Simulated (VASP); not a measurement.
Ge:

```xyz
8
Lattice="4.0651 0.0000 0.0000 -2.0325 3.5204 0.0000 0.0000 0.0000 13.3425" Properties=species:S:1:pos:R:3 pbc="T T T"
Ge    0.0000    0.0000    0.0080
Ge    0.0000    2.3470    3.3304
Ge    0.0000    0.0000    6.6793
Ge    2.0325    1.1735   10.0017
Ge    0.0000    0.0000    2.4937
Ge    0.0000    2.3470    5.8426
Ge    0.0000    0.0000    9.1649
Ge    2.0325    1.1735   12.5138
```

This isn't the form of Ge at room conditions, which is diamond.

```yaml
Program: VASP 6.6.1
Task: relaxation of cell and atoms
Functional: r2SCAN
Potentials_or_basis: VASP PAW PBE potentials, release 64 (Ge_d)
Cutoff: 600 eV
k_mesh: 6 × 6 × 2
Occupations: fermi-dirac, width 0.02 eV
Spin: no spin polarisation
```

At the start: pressure -2.7 GPa; volume 23.87 Å³/atom.

**Question.** How do energy, volume and symmetry change on relaxing?

**Answer.** Over 16 steps the energy falls by 9.3 meV/atom and the volume is 22.81 Å³/atom (-4.4 %); space group P6_3/mmc (No. 194, to 0.1 Å) before and after.

Step by step:
| step | energy change (eV) | largest force (eV/Å) | pressure (GPa) | volume (Å³) |
| --- | --- | --- | --- | --- |
| 1 | 0.0000 | 0.0072 | -2.68 | 190.94 |
| 2 | -0.0668 | 0.0231 | 1.07 | 180.13 |
| 3 | -0.0745 | 0.0239 | 0.01 | 182.62 |
| 4 | -0.0744 | 0.0241 | -0.06 | 182.78 |
| 5 | -0.0745 | 0.0043 | -0.07 | 182.77 |
| 6 | -0.0745 | 0.0058 | -0.03 | 182.77 |
| 7 | -0.0745 | 0.0027 | -0.04 | 182.77 |
| 8 | -0.0746 | 0.0025 | -0.08 | 182.61 |
| 9 | -0.0743 | 0.0129 | 0.18 | 182.14 |
| 10 | -0.0746 | 0.0033 | 0.05 | 182.48 |
| 11 | -0.0746 | 0.0014 | 0.06 | 182.53 |
| 12 | -0.0746 | 0.0008 | 0.04 | 182.57 |
| 13 | -0.0746 | 0.0005 | 0.04 | 182.59 |
| 14 | -0.0746 | 0.0007 | -0.06 | 182.60 |
| 15 | -0.0746 | 0.0030 | -0.05 | 182.60 |
| 16 | -0.0746 | 0.0005 | 0.01 | 182.47 |

Final structure:
```xyz
8
Lattice="4.0055 0.0000 0.0000 -2.0028 3.4689 0.0000 0.0000 0.0000 13.1327" Properties=species:S:1:pos:R:3 pbc="T T T"
Ge    0.0000    0.0000    0.0062
Ge    0.0000    2.3126    3.2777
Ge    0.0000    0.0000    6.5726
Ge    2.0028    1.1563    9.8441
Ge    0.0000    0.0000    2.4562
Ge    0.0000    2.3126    5.7510
Ge    0.0000    0.0000    9.0225
Ge    2.0028    1.1563   12.3174
```

Caveat: the PAW data sets were made with another functional, which shifts forces and pressure a little.

Run time: the r2SCAN cell relaxation behind this (8 atoms in its input) needed 34 min on 2 MPI ranks of Intel Xeon 6975P-C (Granite Rapids). The command was `mpirun -np 2 vasp_std > vasp.out`. The host was shared with other jobs.
